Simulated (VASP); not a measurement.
Wanted: the native input for a VASP 6.6.1 run.

```yaml
Task: single point
Functional: PBE
Dispersion: D3(BJ)
Potentials_or_basis: VASP PAW PBE potentials, release 64 (Ga_d, Sb, H)
Cutoff: 400 eV
k_mesh: 6 × 6 × 1
Occupations: gaussian, width 0.05 eV
Spin: no spin polarisation
Dipole_correction: yes
Further_INCAR_settings: ALGO = Normal; EDIFF = 1e-06; NBANDS = 18; NELMDL = -8
```

The structure of GaSbH2 lies in POSCAR:

```
GaSbH2
1.0
    4.3491655207      0.0000000000      0.0000000000
   -2.1745827604      3.7664878262      0.0000000000
    0.0000000000      0.0000000000     18.7051453226
Ga Sb H
1 1 2
Direct
    0.3333333333      0.6666666667      0.2515428371
    0.6666666667      0.3333333333      0.2138449037
    0.0862872827      0.5431439854      0.3905420245
   -0.0862872827      0.4568560146      0.3905420245
```

These files were run (other wordings do the same):

INCAR

```
PREC = Accurate
ENCUT = 400
EDIFF = 1E-6
ISMEAR = 0
SIGMA = 0.05
LREAL = F
LASPH = T
NELM = 120
ALGO = Normal
ISIF = 2
LWAVE = F
LCHARG = F
LDIPOL = T
IDIPOL = 3
DIPOL = 0.5 0.5 0.312
GGA = PE
IVDW = 12
NBANDS = 18
GGA_COMPAT = F
NELMDL = -8
```

KPOINTS

```
Automatic mesh
0
Gamma
  6 6 1
```

Potentials or basis: VASP PAW PBE potentials, release 64 (Ga_d, Sb, H).

Command:

```sh
$ cat potpaw_PBE.64/Ga_d/POTCAR potpaw_PBE.64/Sb/POTCAR potpaw_PBE.64/H/POTCAR > POTCAR
$ mpirun -np 1 vasp_std > vasp.out
```

It gave:

```json
{
  "Largest force": "4.878 eV/Å",
  "Band gap on the k mesh": "0.90 eV",
  "Dispersion energy per atom": "-0.087 eV"
}
```

Caveat: spin-orbit coupling is left out, which moves the levels of the heavy elements.

Run time: 89 s on 1 thread of Intel Xeon 8481C (shared host), peak memory 0.32 GiB.
